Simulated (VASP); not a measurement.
# YbB2 (P6/mmm) in VASP: a series of runs

Runs on YbB2. Level: LDA. Tasks: single point.

All numbers are computed with VASP 6.6.1; they aren't measurements. Logs are shortened: lines on timing, memory, paths and dates and some standing lists are left out, and cuts for length are marked.

## 1. The cell of the first run

Symmetry: P6/mmm, No. 191, hexagonal system. Conventional cell: a = 3.250 Å, b = 3.250 Å, c = 3.732 Å, α = 90.00°, β = 90.00°, γ = 120.00°. Within 3.5 Å of Yb (site symmetry 6/mmm) lie 12 B at 2.65 Å and 6 Yb at 3.25 Å. B (site symmetry -6m2) has 3 B at 1.88 Å within 2.5 Å.

## 2. Single point, LDA

The input, INCAR:

```
SYSTEM = YbB2
  ALGO = Normal
  EDIFF = 1E-6
  ENCUT = 600
  GGA = CA
  GGA_COMPAT = .False.
  ISIF = 2
  ISMEAR = -1
  LASPH = .True.
  LCHARG = .True.
  LELF = .True.
  LMAXMIX = 6
  LREAL = .False.
  LVHAR = .True.
  LWAVE = .False.
  NBANDS = 22
  NELM = 200
  PREC = Accurate
  SIGMA = 0.3
```

The input, KPOINTS:

```
k-points
0
Gamma
  7 7 6
  0 0 0
```

The input, POSCAR:

```
YbB2
1.0
    3.2503000000      0.0000000000      0.0000000000
   -1.6251500000      2.8148423700      0.0000000000
    0.0000000000      0.0000000000      3.7315000000
Yb B
1 2
Direct
    0.0000000000      0.0000000000      0.0000000000
    0.3333333300      0.6666666700      0.5000000000
    0.6666666700      0.3333333300      0.5000000000
```

Potentials or basis: VASP PAW PBE potentials, release 64 (Yb, B).

Launch:

```bash
> cat potpaw_PBE.64/Yb/POTCAR potpaw_PBE.64/B/POTCAR > POTCAR
> mpirun -np 1 vasp_std > vasp.out
```

OUTCAR:

```text
SYSTEM = YbB2
   EDIFF = 1E-6
   ENCUT = 600
   GGA = CA
   ISIF = 2
   ISMEAR = -1
   LASPH = .True.
   LREAL = .False.
   NELM = 200
   PREC = Accurate

 ion  position               nearest neighbor table
   1  0.000  0.000  0.000-   2 2.65   3 2.65   2 2.65   3 2.65   3 2.65   3 2.65   2 2.65   2 2.65
                             3 2.65   3 2.65   2 2.65   2 2.65
   2  0.333  0.667  0.500-   3 1.88   3 1.88   3 1.88   1 2.65   1 2.65   1 2.65   1 2.65   1 2.65
                             1 2.65
   3  0.667  0.333  0.500-   2 1.88   2 1.88   2 1.88   1 2.65   1 2.65   1 2.65   1 2.65   1 2.65
                             1 2.65

  LATTYP: Found a hexagonal cell.
 ALAT       =     3.2503000000
 C/A-ratio  =     1.1480478725

  Lattice vectors:

 A1 = (   3.2503000000,   0.0000000000,   0.0000000000)
 A2 = (  -1.6251500000,   2.8148423700,   0.0000000000)
 A3 = (   0.0000000000,   0.0000000000,   3.7315000000)

Analysis of symmetry for initial positions (statically):
=====================================================================
 Subroutine PRICEL returns:
 Original cell was already a primitive cell.

 Routine SETGRP: Setting up the symmetry group for a
 hexagonal supercell.

 Subroutine GETGRP returns: Found 24 space group operations
 (whereof 24 operations were pure point group operations)
 out of a pool of 24 trial point group operations.

The static configuration has the point symmetry D_6h.

Analysis of symmetry for dynamics (positions and initial velocities):
=====================================================================
 Subroutine PRICEL returns:
 Original cell was already a primitive cell.

 Routine SETGRP: Setting up the symmetry group for a
 hexagonal supercell.

 Subroutine GETGRP returns: Found 24 space group operations
 (whereof 24 operations were pure point group operations)
 out of a pool of 24 trial point group operations.

The dynamic configuration has the point symmetry D_6h.

 Subroutine INISYM returns: Found 24 space group operations
 (whereof 24 operations are pure point group operations),
 and found     1 'primitive' translations

----------------------------------------------------------------------------------------

                                     Primitive cell

  volume of cell :      34.1398

  direct lattice vectors                    reciprocal lattice vectors
     3.250300000  0.000000000  0.000000000     0.307663908  0.177629840  0.000000000
    -1.625150000  2.814842370  0.000000000     0.000000000  0.355259680  0.000000000
[... 80 lines left out ...]
   ICHARG =      2    charge: 1-file 2-atom 10-const
   ISPIN  =      1    spin polarized calculation?
   LNONCOLLINEAR =      F non collinear calculations
   LSORBIT =      F    spin-orbit coupling
   LASPH  =      T    aspherical Exc in radial PAW
   ENCUT  =  600.0 eV  44.10 Ry    6.64 a.u.   6.49  6.49  7.45*2*pi/ulx,y,z
   NELM   =    200;   NELMIN=  2; NELMDL= -5     # of ELM steps
   EDIFF  = 0.1E-05   stopping-criterion for ELM
   LREAL  =      F    real-space projection
   EDIFFG = 0.1E-04   stopping-criterion for IOM
   NSW    =      0    number of steps for IOM
   IBRION =     -1    ionic relax: 0-MD 1-quasi-New 2-CG
   NFREE  =      0    steps in history (QN), initial steepest desc. (CG)
   ISIF   =      2    stress and relaxation
   ISYM   =      2    0-nonsym 1-usesym 2-fastsym
   POTIM  = 0.5000    time-step for ionic-motion
   TEBEG  =    0.0;   TEEND  =   0.0 temperature during run
   PSTRESS=    0.0 pullay stress
   NELECT =      30.0000    total number of electrons
   NUPDOWN=      -1.0000    fix difference up-down
   EMIN   =  10.00;   EMAX   =-10.00  energy-range for DOS
   EFERMI =   0.00;   METHOD = LEGACY
   ISMEAR =    -1;   SIGMA  =   0.30  broadening in eV -4-tet -1-fermi 0-gaus
   EFERMI_NEDOS =   21; number of points for ismear=-14 and -15
   IALGO  =     38    algorithm
   IMIX   =      4    mixing-type and parameters
     AMIX     =   0.40;   BMIX     =  1.00
     AMIX_MAG =   1.60;   BMIX_MAG =  1.00
  volume/ion in A,a.u.               =      11.38        76.80
  Fermi-wavevector in a.u.,A,eV,Ry     =   1.568056  2.963196 33.454003  2.458800
  Thomas-Fermi vector in A             =   2.670144
   LORBIT       =      0    0 simple, 1 ext, 2 COOP (PROOUT), +10 PAW based schemes
   GGA     = CA    functional components
   LHFCALC =     F    Hartree Fock is set to
   AEXX    =    0.0000 exact exchange contribution
   IVDW    =     0    specifies the selected vdW correction
   LEPSILON=     F    determine dielectric tensor
   LRPA    =     F    only Hartree local field effects (RPA)
 non-spin polarized calculation
  energy-cutoff  :      600.00
  volume of cell :       34.14
 maximum number of plane-waves:      1166
 NGX is ok and might be reduce to    28

 number of electron      29.9999995 magnetization

 Free energy of the ion-electron system (eV)
  ---------------------------------------------------
  ext. energy  EPLUGINS =         0.00000000
  ---------------------------------------------------
  free energy    TOTEN  =       -20.83530868 eV

  energy without entropy =      -19.92545988  energy(sigma->0) =      -20.38038428

 E-fermi :   3.9188     XC(G=0): -12.5829

 val. band max:        3.8725291300   @ k =   0.4286  -0.0000   0.0000
 cond. band min:       3.9826199048   @ k =   0.1429  -0.0000   0.0000
 fundamental gap:      0.1100907748
 Fermi energy:         3.9188452586

 k-point     1 :       0.0000    0.0000    0.0000
  band No.  band energies     occupation
      1     -47.0226      2.00000
      2     -19.4045      2.00000
      3     -18.9783      2.00000
      4     -18.9783      2.00000
      5      -7.1259      2.00000
      6       2.1591      1.99435
[... 589 lines left out ...]
     21      12.9743      0.00000
     22      14.2567      0.00000

 [... further k-points ...]
[... 5 lines left out ...]
  --------------------------------------------------------------------------------------
  -------------------------------------------------------------------------------------
  Total       -1.8301699     -1.8301699     -0.3558595      0.0000000     -0.0000000      0.0000000
  in kB      -85.8896859    -85.8896859    -16.7004505      0.0000000     -0.0000000      0.0000000
  external PRESSURE =     -62.8266075 kB  Pullay stress =       0.0000000 kB

 VOLUME and BASIS-vectors are now :
 -----------------------------------------------------------------------------
  energy-cutoff  :      600.00
  volume of cell :       34.14
      direct lattice vectors                 reciprocal lattice vectors
     3.250300000  0.000000000  0.000000000     0.307663908  0.177629840  0.000000000
    -1.625150000  2.814842370  0.000000000     0.000000000  0.355259680  0.000000000
     0.000000000  0.000000000  3.731500000     0.000000000  0.000000000  0.267988744

 POSITION                                       TOTAL-FORCE (eV/Angst)
 -----------------------------------------------------------------------------------
      0.00000      0.00000      0.00000        -0.000000      0.000000     -0.000000
     -0.00000      1.87656      1.86575         0.000000      0.000000     -0.000000
      1.62515      0.93828      1.86575        -0.000000     -0.000000      0.000000
 -----------------------------------------------------------------------------------
    total drift:                               -0.000000     -0.000000     -0.000000

  FREE ENERGIE OF THE ION-ELECTRON SYSTEM (eV)
  ---------------------------------------------------
  free  energy   TOTEN  =       -20.8353086775 eV

  energy  without entropy=      -19.9254598811  energy(sigma->0) =      -20.38038428
```

stdout:

```text
POSCAR found type information on POSCAR YbB
 POSCAR found :  2 types and       3 ions
 scaLAPACK will be used
 -----------------------------------------------------------------------------
|                                                                             |
|                                                                             |
|     You enforced a specific xc type in the INCAR file but a different       |
|     I HOPE YOU KNOW WHAT YOU ARE DOING!                                     |
|                                                                             |
 -----------------------------------------------------------------------------

 LDA part: xc-table for (Slater(with rela. corr.)+CA(PZ))
 , standard interpolation
 POSCAR, INCAR and KPOINTS ok, starting setup
 FFT: planning ... GRIDC
 FFT: planning ... GRID_SOFT
 FFT: planning ... GRID
 WAVECAR not read
 entering main loop
```

Run time: 85 s. Hardware: 1 thread of Intel Xeon 8481C, shared host; peak memory 0.18 GiB.

Results:

* Free energy: -20.8353 eV
* Pressure: -6.3 GPa
* Band gap on the k mesh: zero (bands 15 and 16 overlap by 1.39 eV)

Stress tensor (GPa, compression positive):
```
-8.59  0.00  0.00
 0.00 -8.59  0.00
 0.00  0.00 -1.67
```

Caveat: the stress differs along the axes, from -9 to -2 GPa; so wide a smearing shifts energies and pressures; the PAW data sets were made with another functional, which shifts forces and pressure a little; spin-orbit coupling is left out, which moves the levels of the heavy elements. Spin polarisation is off, so any magnetic state and its effect on volume and gap are missing.

(Part 1 of 2 ends here.)

The gap in the log of VASP goes by the Fermi energy; the results here count the filled bands.